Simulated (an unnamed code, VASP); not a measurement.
Given: the input of a run of VASP 6.6.1 on CsPbCl3.

POSCAR

```
CsPbCl3
1.0
    5.5673814169      0.0000000000      0.0000000000
    0.0000000000      5.5673814169      0.0000000000
    0.0000000000      0.0000000000      5.5673814169
Pb Cs Cl
1 1 3
Direct
    0.5000000000      0.5000000000      0.5000000000
    0.0000000000      0.0000000000      0.0000000000
    0.5000000000      0.0000000000      0.5000000000
    0.0000000000      0.5000000000      0.5000000000
    0.5000000000      0.5000000000      0.0000000000
```

Contents of INCAR.step1:

```
PREC = Accurate
ENCUT = 520
ISMEAR = -1
SIGMA = 0.05
LREAL = False
LASPH = True
NELM = 150
MAGMOM = 0 0 0 0 0 0 0 0 0 0 0 0 0 0 0
LSORBIT = True
GGA_COMPAT = False
NBANDS = 59
GGA = PE
ALGO = Normal
EDIFF = 1E-4
LWAVE = True
LCHARG = False
```

File INCAR.step2:

```
PREC = Accurate
ENCUT = 520
EDIFF = 1E-7
ISMEAR = -1
SIGMA = 0.05
LREAL = False
LASPH = True
NELM = 150
ALGO = Normal
ISIF = 2
LWAVE = False
LCHARG = False
MAGMOM = 0 0 0 0 0 0 0 0 0 0 0 0 0 0 0
LORBIT = 11
LSORBIT = True
GGA_COMPAT = False
LORBMOM = True
METAGGA = R2SCAN
LMIXTAU = True
NBANDS = 59
ISTART = 1
```

File KPOINTS:

```
Automatic mesh
0
Gamma
  5 5 5
```

Potentials or basis: VASP PAW PBE potentials, release 64 (Pb_d, Cs_sv, Cl).

The run is started by

```bash
$ cat potpaw_PBE.64/Pb_d/POTCAR potpaw_PBE.64/Cs_sv/POTCAR potpaw_PBE.64/Cl/POTCAR > POTCAR
$ cp INCAR.step1 INCAR
$ mpirun -np 1 vasp_ncl > vasp.out
$ cp INCAR.step2 INCAR
$ mpirun -np 1 vasp_ncl > vasp.out
```

Q: Set up the same calculation for the unnamed code. Potentials there: unnamed-code PAW.

A: As run (the cutoff follows the program's own potentials):

Contents of input.yaml:

```yaml
crystal:
  lattice:
    - [5.5673814169, 0.0, 0.0]
    - [0.0, 5.5673814169, 0.0]
    - [0.0, 0.0, 5.5673814169]
  atoms:
    - { symbol: Pb, position: [0.5, 0.5, 0.5] }
    - { symbol: Cs, position: [0.0, 0.0, 0.0] }
    - { symbol: Cl, position: [0.5, 0.0, 0.5] }
    - { symbol: Cl, position: [0.0, 0.5, 0.5] }
    - { symbol: Cl, position: [0.5, 0.5, 0.0] }
hamiltonian:
  xc: r2scan
  pseudopotentials: { kind: paw_fr }
magnetization:
  noncollinear: true
  spin_orbit: true
kpoints:
  mp_grid: { grid: [5, 5, 5] }
scf:
  occupations: { method: fermi_dirac, width: 0.05 }
output:
  forces: true
  stress: true
  eigenvalues: true
```

Potentials or basis: unnamed-code PAW.

Launch:

```console
$ dft run input.yaml --threads 2 --pin off --max-ram 5120MiB --backend cpu --events-out ev --progress --plain --runs-dir out
```

Both were run:

|  | VASP | unnamed code | unnamed code less VASP |
| --- | --- | --- | --- |
| pressure (GPa) | 1.4 | 1.4 | -0.01 |

VASP's potentials were made for PBE, not for r2SCAN.

Noted on the unnamed code's run: odd divisions of the mesh miss points on the zone boundary, where band edges often lie, so the gap on the mesh can be too wide.

Run times:

- unnamed code: 23 s of wall time on 2 threads of an Arm Neoverse V2, started by `dft run input.yaml --threads 2 --pin off --max-ram 5120MiB --backend cpu --events-out ev --progress --plain --runs-dir out`.

Each run was timed once on a shared host, so it is rough. A time includes anything else that the run computed. The unnamed code was a development build.
